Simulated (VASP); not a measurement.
# Si (Fd-3m) in VASP: further runs

Si is run at these levels: PBE; tasks: single point.

Program: VASP 6.6.1. These are calculated values, not measurements. Logs are shortened: lines on timing, memory, paths and dates and some standing lists are left out, and cuts for length are marked.

### 1 The cell of the first run

The structure is cubic, space group Fd-3m (No. 227). Conventional cell: a = 5.444 Å, b = 5.444 Å, c = 5.444 Å, α = 90.00°, β = 90.00°, γ = 90.00°. Si (site symmetry -43m) has 4 Si at 2.36 Å within 3.1 Å.

### 2 Single point, PBE

Contents of INCAR:

```
SYSTEM = Si
ALGO = Normal
EDIFF = 1E-6
ENCUT = 520
GGA = PE
ISIF = 2
ISMEAR = 0
LASPH = .TRUE.
LCHARG = .TRUE.
LELF = .TRUE.
LREAL = .FALSE.
LVHAR = .TRUE.
LWAVE = .FALSE.
NBANDS = 11
NELM = 80
PREC = Accurate
SIGMA = 0.01
```

Contents of KPOINTS:

```
k-points
0
G
  8 8 8
  0 0 0
```

Contents of POSCAR:

```
Si
1.0
    0.0000000000      2.7221188977      2.7221188977
    2.7221188977      0.0000000000      2.7221188977
    2.7221188977      2.7221188977      0.0000000000
Si
2
Direct
    0.0000000000      0.0000000000      0.0000000000
    0.2500000000      0.2500000000      0.2500000000
```

Potentials or basis: VASP PAW PBE potentials, release 64 (Si).

Started as:

```
$ cat potpaw_PBE.64/Si/POTCAR > POTCAR
$ mpirun -np 1 vasp_std > vasp.out
```

OUTCAR:

```text
SYSTEM = Si
   EDIFF = 1E-6
   ENCUT = 520
   GGA = PE
   ISIF = 2
   ISMEAR = 0
   LASPH = .TRUE.
   LREAL = .FALSE.
   NELM = 80
   PREC = Accurate

 ion  position               nearest neighbor table
   1  0.000  0.000  0.000-   2 2.36   2 2.36   2 2.36   2 2.36
   2  0.250  0.250  0.250-   1 2.36   1 2.36   1 2.36   1 2.36

  LATTYP: Found a face centered cubic cell.
 ALAT       =     5.4442377954

  Lattice vectors:

 A1 = (   0.0000000000,   2.7221188977,   2.7221188977)
 A2 = (   2.7221188977,   0.0000000000,   2.7221188977)
 A3 = (   2.7221188977,   2.7221188977,   0.0000000000)

Analysis of symmetry for initial positions (statically):
=====================================================================
 Subroutine PRICEL returns:
 Original cell was already a primitive cell.

 Routine SETGRP: Setting up the symmetry group for a
 face centered cubic supercell.

 Subroutine GETGRP returns: Found 48 space group operations
 (whereof 24 operations were pure point group operations)
 out of a pool of 48 trial point group operations.

The static configuration has the point symmetry T_d .
 The point group associated with its full space group is O_h .

Analysis of symmetry for dynamics (positions and initial velocities):
=====================================================================
 Subroutine PRICEL returns:
 Original cell was already a primitive cell.

 Routine SETGRP: Setting up the symmetry group for a
 face centered cubic supercell.

 Subroutine GETGRP returns: Found 48 space group operations
 (whereof 24 operations were pure point group operations)
 out of a pool of 48 trial point group operations.

The dynamic configuration has the point symmetry T_d .
 The point group associated with its full space group is O_h .

 Subroutine INISYM returns: Found 48 space group operations
 (whereof 24 operations are pure point group operations),
 and found     1 'primitive' translations

----------------------------------------------------------------------------------------

                                     Primitive cell

  volume of cell :      40.3414

  direct lattice vectors                    reciprocal lattice vectors
     0.000000000  2.722118898  2.722118898    -0.183680441  0.183680441  0.183680441
     2.722118898  0.000000000  2.722118898     0.183680441 -0.183680441  0.183680441
     2.722118898  2.722118898  0.000000000     0.183680441  0.183680441 -0.183680441

  length of vectors
     3.849657464  3.849657464  3.849657464     0.318143856  0.318143856  0.318143856

  position of ions in fractional coordinates (direct lattice)
     0.000000000  0.000000000  0.000000000
[... 83 lines left out ...]
   NFREE  =      0    steps in history (QN), initial steepest desc. (CG)
   ISIF   =      2    stress and relaxation
   ISYM   =      2    0-nonsym 1-usesym 2-fastsym
   POTIM  = 0.5000    time-step for ionic-motion
   TEBEG  =    0.0;   TEEND  =   0.0 temperature during run
   PSTRESS=    0.0 pullay stress
   NELECT =       8.0000    total number of electrons
   NUPDOWN=      -1.0000    fix difference up-down
   EMIN   =  10.00;   EMAX   =-10.00  energy-range for DOS
   EFERMI =   0.00;   METHOD = LEGACY
   ISMEAR =     0;   SIGMA  =   0.01  broadening in eV -4-tet -1-fermi 0-gaus
   EFERMI_NEDOS =   21; number of points for ismear=-14 and -15
   IALGO  =     38    algorithm
   IMIX   =      4    mixing-type and parameters
     AMIX     =   0.40;   BMIX     =  1.00
     AMIX_MAG =   1.60;   BMIX_MAG =  1.00
  volume/ion in A,a.u.               =      20.17       136.12
  Fermi-wavevector in a.u.,A,eV,Ry     =   0.954672  1.804069 12.400344  0.911400
  Thomas-Fermi vector in A             =   2.083440
   LORBIT       =      0    0 simple, 1 ext, 2 COOP (PROOUT), +10 PAW based schemes
   GGA     = PE    functional components
   LHFCALC =     F    Hartree Fock is set to
   AEXX    =    0.0000 exact exchange contribution
   IVDW    =     0    specifies the selected vdW correction
   LEPSILON=     F    determine dielectric tensor
   LRPA    =     F    only Hartree local field effects (RPA)
 non-spin polarized calculation
 Gauss-broadening in eV      SIGMA  =   0.01
  energy-cutoff  :      520.00
  volume of cell :       40.34
 maximum number of plane-waves:      1106
 NGX is ok and might be reduce to    30
   NGX = 15   NGY = 15   NGZ = 15

 number of electron       8.0000001 magnetization

 Free energy of the ion-electron system (eV)
  ---------------------------------------------------
  ext. energy  EPLUGINS =         0.00000000
  ---------------------------------------------------
  free energy    TOTEN  =       -10.84397813 eV

  energy without entropy =      -10.84397813  energy(sigma->0) =      -10.84397813

 E-fermi :   5.8751     XC(G=0):  -9.3792

 val. band max:        5.7518351041   @ k =   0.0000   0.0000   0.0000
 cond. band min:       6.3800982331   @ k =   0.3750   0.3750   0.0000
 fundamental gap:      0.6282631290
 Fermi energy:         5.8751363971

 k-point     1 :       0.0000    0.0000    0.0000
  band No.  band energies     occupation
      1      -6.1545      2.00000
      2       5.7518      2.00000
      3       5.7518      2.00000
      4       5.7518      2.00000
      5       8.3140      0.00000
      6       8.3140      0.00000
      7       8.3140      0.00000
      8       9.0397      0.00000
      9      13.4675      0.00000
     10      13.4675      0.00000
     11      13.6818      0.00000
[... 309 lines left out ...]
 k-point    24 :      -0.3750    0.2500    0.1250
  band No.  band energies     occupation
      1      -3.3065      2.00000
      2      -1.0038      2.00000
      3       2.3262      2.00000
      4       3.6118      2.00000
      5       8.8049      0.00000
      6       8.8889      0.00000
      7      11.6408      0.00000
      8      12.8502      0.00000
      9      13.1177      0.00000
     10      16.3077      0.00000
     11      17.4000      0.00000

 [... further k-points ...]
[... 5 lines left out ...]
  --------------------------------------------------------------------------------------
  -------------------------------------------------------------------------------------
  Total        0.3116105      0.3116105      0.3116105      0.0000000      0.0000000      0.0000000
  in kB       12.3757470     12.3757470     12.3757470      0.0000000      0.0000000      0.0000000
  external PRESSURE =      12.3757470 kB  Pullay stress =       0.0000000 kB

 VOLUME and BASIS-vectors are now :
 -----------------------------------------------------------------------------
  energy-cutoff  :      520.00
  volume of cell :       40.34
      direct lattice vectors                 reciprocal lattice vectors
     0.000000000  2.722118898  2.722118898    -0.183680441  0.183680441  0.183680441
     2.722118898  0.000000000  2.722118898     0.183680441 -0.183680441  0.183680441
     2.722118898  2.722118898  0.000000000     0.183680441  0.183680441 -0.183680441

 POSITION                                       TOTAL-FORCE (eV/Angst)
 -----------------------------------------------------------------------------------
      0.00000      0.00000      0.00000        -0.000000     -0.000000     -0.000000
      1.36106      1.36106      1.36106         0.000000      0.000000      0.000000
 -----------------------------------------------------------------------------------
    total drift:                               -0.000000     -0.000000     -0.000000

  FREE ENERGIE OF THE ION-ELECTRON SYSTEM (eV)
  ---------------------------------------------------
  free  energy   TOTEN  =       -10.8439781291 eV

  energy  without entropy=      -10.8439781291  energy(sigma->0) =      -10.84397813
```

OSZICAR:

```text
N       E                     dE             d eps       ncg     rms          rms(c)
DAV:   1     0.612424363761E+01    0.61242E+01   -0.32798E+03   638   0.568E+02
DAV:   2    -0.104918960579E+02   -0.16616E+02   -0.16042E+02   886   0.834E+01
DAV:   3    -0.110166466758E+02   -0.52475E+00   -0.52293E+00   826   0.122E+01
DAV:   4    -0.110204620917E+02   -0.38154E-02   -0.38151E-02   770   0.126E+00
DAV:   5    -0.110204955416E+02   -0.33450E-04   -0.33449E-04   788   0.111E-01    0.484E+00
DAV:   6    -0.108984689239E+02    0.12203E+00   -0.69390E-02   719   0.108E+00    0.295E+00
DAV:   7    -0.108424703904E+02    0.55999E-01   -0.13423E-01   707   0.162E+00    0.178E-01
DAV:   8    -0.108437434428E+02   -0.12731E-02   -0.58926E-03   731   0.414E-01    0.802E-02
DAV:   9    -0.108439528864E+02   -0.20944E-03   -0.20185E-04   789   0.867E-02    0.590E-02
DAV:  10    -0.108439774903E+02   -0.24604E-04   -0.20957E-05   750   0.265E-02    0.535E-03
DAV:  11    -0.108439781291E+02   -0.63881E-06   -0.20988E-06   769   0.750E-03
   1 F= -.10843978E+02 E0= -.10843978E+02  d E =-.310870E-70
```

stdout:

```text
POSCAR found type information on POSCAR Si
 POSCAR found :  1 types and       2 ions
 scaLAPACK will be used
 LDA part: xc-table for (Slater+PW92), standard interpolation
 POSCAR, INCAR and KPOINTS ok, starting setup
 FFT: planning ... GRIDC
 FFT: planning ... GRID_SOFT
 FFT: planning ... GRID
 WAVECAR not read
 entering main loop
```

Run time: 15 s. Hardware: 1 thread of Intel Xeon 8259CL, shared host; peak memory 0.16 GiB.

What came out:

| Item | Value |
| --- | --- |
| Free energy | -10.8440 eV |
| Pressure | 1.2 GPa |
| Band gap on the k mesh | 0.63 eV, indirect (least direct gap 2.56 eV) |

Levels at points of the mesh, in eV from the valence-band top:
| k point | band 1 | band 2 | band 3 | band 4 | band 5 | band 6 | band 7 | band 8 | band 9 |
| --- | --- | --- | --- | --- | --- | --- | --- | --- | --- |
| (0.00, 0.00, 0.00) | -11.91 | 0.00 | 0.00 | 0.00 | 2.56 | 2.56 | 2.56 | 3.29 | 7.72 |
| (0.50, 0.00, 0.00) | -9.59 | -6.93 | -1.19 | -1.19 | 1.51 | 3.34 | 3.34 | 7.72 | 10.53 |
| (0.50, 0.50, 0.00) | -7.79 | -7.79 | -2.83 | -2.83 | 0.72 | 0.72 | 10.05 | 10.05 | 10.95 |

A k mesh can miss the band edges. Expect the measured gap to be larger: semilocal functionals such as PBE lack the derivative discontinuity.

(Continued in part 2 of 2.)
